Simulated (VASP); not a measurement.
## ScMn4Be8: single point with r2SCAN

ScMn4Be8:

```
Sc Mn Be
1.0
     0.00000    0.00000    4.58310
     3.97099   -3.97099    2.29155
     3.97099    3.97099   -2.29155
Sc Mn Be
1 4 8
Direct
  0.00000 0.00000 0.00000
  0.50000 0.00000 0.50000
  0.50000 0.50000 0.00000
  0.00000 0.00000 0.50000
  0.00000 0.50000 0.00000
  0.50000 0.78100 0.78100
  0.28100 0.21900 0.78100
  0.50000 0.21900 0.21900
  0.71900 0.78100 0.21900
  0.00000 0.33780 0.33780
  0.33780 0.66220 0.33780
  0.00000 0.66220 0.66220
  0.66220 0.33780 0.66220
```

| Quantity | Value |
| --- | --- |
| Program | VASP 6.6.1 |
| Task | single point |
| Functional | r2SCAN |
| Potentials or basis | VASP PAW PBE potentials, release 64 (Sc_sv, Mn_pv, Be) |
| Cutoff | 520 eV |
| k mesh | 8 × 8 × 8 |
| Occupations | fermi-dirac, width 0.036 eV |
| Spin | no spin polarisation |
| Dipole correction | no |
| Further INCAR settings | ALGO = Normal; EDIFF = 1e-06; NBANDS = 52 |

| Quantity | Value |
| --- | --- |
| Pressure | -9.3 GPa |
| Largest force | 0.600 eV/Å |
| Band gap on the k mesh | zero (an odd number of electrons rules out a gap without spin polarisation) |

Forces in eV/Å, atoms in the order of the input:
```
Sc   0.000  0.000  0.000
Mn   0.000  0.000  0.000
Mn   0.000  0.000  0.000
Mn   0.000  0.000  0.000
Mn   0.000  0.000  0.000
Be  -0.600  0.000  0.000
Be   0.000 -0.600  0.000
Be   0.600  0.000  0.000
Be   0.000  0.600  0.000
Be  -0.187  0.000  0.000
Be   0.000 -0.187  0.000
Be   0.187  0.000  0.000
Be   0.000  0.187  0.000
```

Stress tensor (GPa, compression positive):
```
 -7.90   0.00   0.00
  0.00  -7.90   0.00
  0.00   0.00 -12.03
```

Levels at points of the mesh, in eV from the Fermi level:
```
           k point  band 36  band 37  band 38  band 39  band 40  band 41  band 42  band 43
(0.00, 0.00, 0.00)    -0.23    -0.23    -0.08    -0.01    -0.01     0.31     0.31     0.75
(0.50, 0.00, 0.00)    -0.88    -0.84    -0.61    -0.46    -0.36     0.07     0.12     0.64
(0.00, 0.50, 0.00)    -0.94    -0.55    -0.45    -0.10     0.07     1.35     1.36     1.36
(0.00, 0.50, 0.50)    -0.55    -0.24    -0.17    -0.10     0.23     0.24     0.27     0.54
```

Run time: 44 min on 1 thread of Intel Xeon 8259CL (shared host), peak memory 0.55 GiB.

Caveat: the cell stands under tension; the PAW data sets were made with another functional, which shifts forces and pressure a little; the run has no spin polarisation. Spin polarisation is off, so any magnetic state and its effect on volume and gap are missing.
